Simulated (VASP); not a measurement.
Wanted: the native input for a VASP 6.6.1 run.

- Task: single point
- Functional: PBEsol
- Potentials or basis: VASP PAW PBE potentials, release 64 (Ac, Sb)
- Cutoff: 500 eV
- k mesh: 6 × 6 × 6
- Occupations: tetrahedron
- Spin: no spin polarisation
- Dipole correction: no
- Further INCAR settings: ALGO = Normal; EDIFF = 1e-06; NBANDS = 21

The structure of AcSb3 lies in POSCAR:

```
AcSb3
1.0
    4.8495607925      0.0000000000      0.0000000000
    0.0000000000      4.8495607925      0.0000000000
    0.0000000000      0.0000000000      4.8495607925
Ac Sb
1 3
Direct
    0.0000000000      0.0000000000      0.0000000000
    0.0000000000      0.5000000000      0.5000000000
    0.5000000000      0.5000000000      0.0000000000
    0.5000000000      0.0000000000      0.5000000000
```

The input as run:

INCAR

```
SYSTEM = AcSb3
  PREC = Accurate
  ENCUT = 500
  EDIFF = 1E-6
  ISMEAR = -4
  SIGMA = 0.1
  LREAL = .False.
  LASPH = .True.
  NELM = 200
  ALGO = Normal
  ISIF = 2
  LWAVE = .False.
  LCHARG = .True.
  GGA = PS
  LELF = .True.
  LVHAR = .True.
  NBANDS = 21
  GGA_COMPAT = .False.
  LMAXMIX = 6
```

KPOINTS

```
Automatic mesh
0
Gamma
  6 6 6
  0 0 0
```

Potentials or basis: VASP PAW PBE potentials, release 64 (Ac, Sb).

The run is started by

```console
$ cat potpaw_PBE.64/Ac/POTCAR potpaw_PBE.64/Sb/POTCAR > POTCAR
$ mpirun -np 1 vasp_std > vasp.out
```

Results of the run:

The pressure is 0.6 GPa and the band gap on the k mesh is zero (bands 13 and 14 overlap by 3.19 eV).

Caveat: the PAW data sets were made with another functional, which shifts forces and pressure a little; spin-orbit coupling is left out, which moves the levels of the heavy elements; tetrahedron occupations give inexact forces and stress in metals.

Wall time 75 s on 1 thread of Intel Xeon 8259CL (shared host), peak memory 0.24 GiB.
